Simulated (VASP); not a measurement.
Here is a VASP 6.6.1 calculation.

Contents of INCAR:

```
SYSTEM = I
PREC = Accurate
ENCUT = 400
EDIFF = 1E-6
ISMEAR = 0
SIGMA = 0.05
LREAL = .False.
LASPH = .True.
NELM = 120
ALGO = Normal
ISIF = 2
LWAVE = .False.
LCHARG = .False.
LDIPOL = .True.
IDIPOL = 3
DIPOL = 0.5 0.5 0.674
GGA = PE
IVDW = 12
NBANDS = 14
GGA_COMPAT = .False.
NELMDL = -8
```

Contents of KPOINTS:

```
regular mesh
0
Gamma
  2 2 1
  0 0 0
```

The input POSCAR:

```
I
1.0
    8.0267120225      0.0000000000      0.0000000000
   -4.0133560112      6.9513365203      0.0000000000
    0.0000000000      0.0000000000     22.0961143265
I
2
Direct
    0.3435534657      0.6557040349      0.6742394303
    0.8445021902      1.1546300809      0.6742171051
```

Potentials or basis: VASP PAW PBE potentials, release 64 (I).

Command:

```bash
$ cat potpaw_PBE.64/I/POTCAR > POTCAR
$ mpirun -np 1 vasp_std > vasp.out
```

(1) Estimate the dispersion energy per atom.

(2) Predict the gap between the frontier levels.

Results:

(1) -0.040 eV.

(2) zero (bands 7 and 8 overlap by 0.20 eV).

Caveat: the k points lie up to 0.45 Å⁻¹ apart; spin-orbit coupling is left out, which moves the levels of the heavy elements.

Run time: the PBE+D3(BJ) single point behind this (2 atoms in its input) needed 2.9 min of wall time on one MPI rank of Intel Xeon 8259CL. The host was shared with other jobs.
